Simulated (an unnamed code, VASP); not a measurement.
Si7PdC8: VASP beside the unnamed code

```
CELL_PARAMETERS angstrom
0.00000 4.35800 4.35800
4.35800 0.00000 4.35800
4.35800 4.35800 0.00000
ATOMIC_POSITIONS crystal
Pd 0.99851 0.00148 0.00013
Si 0.99598 0.99940 0.50237
Si 0.99602 0.50396 0.99776
Si 0.99602 0.50395 0.50237
Si 0.50062 0.99942 0.99774
Si 0.50059 0.99944 0.50229
Si 0.50064 0.50396 0.99774
Si 0.49829 0.50171 0.50005
C 0.13313 0.13652 0.13489
C 0.13306 0.13648 0.59570
C 0.13319 0.59708 0.13491
C 0.12399 0.62646 0.62483
C 0.59405 0.13647 0.13475
C 0.62304 0.12741 0.62481
C 0.62307 0.62647 0.12574
C 0.62307 0.62649 0.62480
```

Alike in both runs: task single point; functional PBEsol; k mesh 3 × 3 × 3; occupations gaussian, width 0.05 eV; collinear spin; Hubbard terms Pd d U = 2.0 eV.

|  | VASP | unnamed code |
| --- | --- | --- |
| version | VASP 6.6.1 | unnamed code |
| potentials or method | VASP PAW PBE potentials, release 64 (Pd, Si, C) | scalar-relativistic, plane waves, PAW |
| plane-wave cutoff (eV) | 520 | 420 |
| valence electrons in the cell | 70 | 78 |

```tsv
	VASP	unnamed code	unnamed code less VASP
gap on the k mesh at the Fermi level (eV)	none	none	-
pressure (GPa)	6.9	7.5	+0.55
rms of the force components (eV/Å)	0.088	0.002	-0.0859
net moment per atom (μB)	0.00	0.00	0.000
```

VASP's potentials were made for PBE, not for PBEsol. The programs project onto different local orbitals, so the same U acts differently, and such runs can settle in different states. Atom by atom the forces differ by 0.087 eV/Å (rms over components). A gap of «none» marks a metal or a gap that the smearing closes. VASP's potentials hold 70 valence electrons a cell and the unnamed code's 78, so a difference there can come from the potentials and not from the codes. The unnamed code's warnings: filled band counts differ across k points, seeded moment not kept.

The k mesh is coarse, so the values compare programs but aren't converged.

How long it took:

|  | VASP | unnamed code |
| --- | --- | --- |
| wall time | not given | 11 s |
| run on | 1 core | 4 threads |
| processor | Intel Xeon 6975P-C (Granite Rapids) | Intel Xeon 6975P-C (Granite Rapids) |
| launch command | `mpirun -np 1 vasp_std > vasp.out` | `dft run input.yaml --threads 4 --pin off --max-ram 8192MiB --backend cpu --events-out ev --progress --plain --runs-dir out` |

Each time is that of a single run on a host shared with other jobs, which can slow it. A run may also have computed things that aren't shown. The unnamed code was a development build.
